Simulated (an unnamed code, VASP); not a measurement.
## AlRu in VASP and in the unnamed code

```
Al Ru
1.0
    -2.97641    0.00000   -2.97641
     0.00000   -2.97641   -2.97641
    -2.97641   -2.97641    0.00000
Al Ru
2 2
Direct
  0.02380 0.05122 0.97783
  0.46844 0.46663 0.42153
  0.30135 0.25918 0.32882
  0.70641 0.72296 0.77183
```

Change from the starting cell: all atoms moved at random, sigma 0.25 Å a component; relaxed back.

Alike in both runs: task relaxation of cell and atoms; functional PBEsol; k mesh 10 × 10 × 10; occupations gaussian, width 0.15 eV; no spin polarisation.

```csv
,VASP,unnamed code
version,VASP 6.6.1,unnamed code
potentials or method,"VASP PAW PBE potentials, release 64 (Al, Ru_pv)","scalar-relativistic, plane waves, PAW"
plane-wave cutoff (eV),500,420
valence electrons in the cell,34,38
```

|  | VASP | unnamed code | unnamed code less VASP |
| --- | --- | --- | --- |
| gap on the k mesh at the Fermi level, each at its own relaxed structure (eV) | none | none | - |
| relaxed volume (Å³/atom) | 13.19 | 13.19 | -0.005 |
| relaxed length of the cell vector where the two differ most in proportion (Å) | 4.210 | 4.209 | -0.0009 |

VASP's potentials were made for PBE, not for PBEsol. A gap of «none» marks a metal or a gap that the smearing closes. VASP's potentials hold 34 valence electrons a cell and the unnamed code's 38, so a difference there can come from the potentials and not from the codes.

How long it took:

- unnamed code: 7.3 min of wall time on 1 thread of an Arm Neoverse V1, started by `dft run input.yaml --threads 1 --pin off --max-ram 2560MiB --backend cpu --events-out ev --progress --plain --runs-dir out`.

Each time is that of a single run on a host shared with other jobs, which can slow it. The unnamed code's time covers its whole relaxation, of 7 steps. The unnamed code was a development build.
